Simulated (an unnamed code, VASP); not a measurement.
## Ti: VASP beside the unnamed code

```
CELL_PARAMETERS angstrom
-1.62762 1.62762 -1.62762
-1.62762 -1.62762 1.62762
0.00000 6.51047 6.51047
ATOMIC_POSITIONS crystal
Ti 0.00000 0.00000 0.00000
Ti 0.50000 0.50000 0.25000
Ti 0.00000 0.00000 0.50000
Ti 0.50000 0.50000 0.75000
```

Alike in both runs: task single point; functional PBE; k mesh 16 × 16 × 5; occupations gaussian, width 0.15 eV; no spin polarisation.

|  | VASP | unnamed code |
| --- | --- | --- |
| version | VASP 6.6.1 | unnamed code |
| potentials or method | VASP PAW PBE potentials, release 64 (Ti_sv) | scalar-relativistic, plane waves, PAW |
| plane-wave cutoff (eV) | 520 | 520 |
| valence electrons in the cell | 48 | 48 |

The unnamed code gave:

| Item | Value |
| --- | --- |
| gap on the k mesh at the Fermi level (eV) | none |
| pressure (GPa) | 0.1 |

Problem. Which values does VASP return?

Solution. gap on the k mesh at the Fermi level (eV): none; pressure (GPa): -0.3.

A gap of «none» marks a metal or a gap that the smearing closes.

How long it took:

|  | VASP | unnamed code |
| --- | --- | --- |
| wall time | not given | 21 s |
| run on | 1 core | 2 threads |
| processor | Intel Xeon Platinum 8259CL (Skylake/Cascade Lake) | Arm Neoverse V1 |
| launch command | `mpirun -np 1 vasp_std > vasp.out` | `dft run input.yaml --threads 2 --pin off --max-ram 4096MiB --backend cpu --events-out ev --progress --plain --runs-dir out` |

Each time is that of a single run on a shared host, so it is rough. A time includes anything else that the run computed. The unnamed code was a development build.
